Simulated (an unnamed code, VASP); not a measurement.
Two plane-wave programs on BRu4

```
B Ru
1.0
     2.77327    0.00000    0.00000
    -1.38663    2.40172    0.00000
     0.00000    0.00000   18.58561
B Ru
2 8
Direct
  0.66667 0.33333 0.25000
  0.33333 0.66667 0.75000
  0.33333 0.66667 0.17266
  0.33333 0.66667 0.32734
  0.66667 0.33333 0.05747
  0.33333 0.66667 0.94253
  0.66667 0.33333 0.82734
  0.66667 0.33333 0.67266
  0.33333 0.66667 0.55747
  0.66667 0.33333 0.44253
```

Alike in both runs: functional PBE; k mesh 12 × 12 × 2; occupations gaussian, width 0.1 eV; no spin polarisation.

The unnamed code relaxed the structure, and its values are those at the end. VASP's run is a single point on that final structure, the one shown.

|  | VASP | unnamed code |
| --- | --- | --- |
| version | VASP 6.6.1 | unnamed code |
| potentials or method | VASP PAW PBE potentials, release 64 (B, Ru_pv) | scalar-relativistic, plane waves, PAW |
| plane-wave cutoff (eV) | 500 | 420 |
| valence electrons in the cell | 118 | 134 |

The unnamed code gave:

* gap on the k mesh at the Fermi level (eV): none
* pressure (GPa): 0.0
* rms of the force components (eV/Å): 0.000

Task: Estimate VASP's values.

Result: gap on the k mesh at the Fermi level (eV): none; pressure (GPa): 0.0; rms of the force components (eV/Å): 0.006.

A gap of «none» marks a metal or a gap that the smearing closes. The functional is the same, so the differences come from potentials, cutoffs and numerics. VASP's potentials hold 118 valence electrons a cell and the unnamed code's 134, so a difference there can come from the potentials and not from the codes.

Run times:

|  | unnamed code | VASP |
| --- | --- | --- |
| wall time | 12 s | not given |
| run on | 3 threads | 1 core |
| processor | Intel Xeon 6975P-C (Granite Rapids) | virtual AMD Turin |
| launch command | `dft run input.yaml --threads 3 --pin off --max-ram 7680MiB --backend cpu --events-out ev --progress --plain --runs-dir out` | `mpirun -np 1 vasp_std > vasp.out` |

Each time is that of a single run on a shared host, so it is rough. The unnamed code's time covers its whole relaxation, of 3 steps. The unnamed code was a development build.
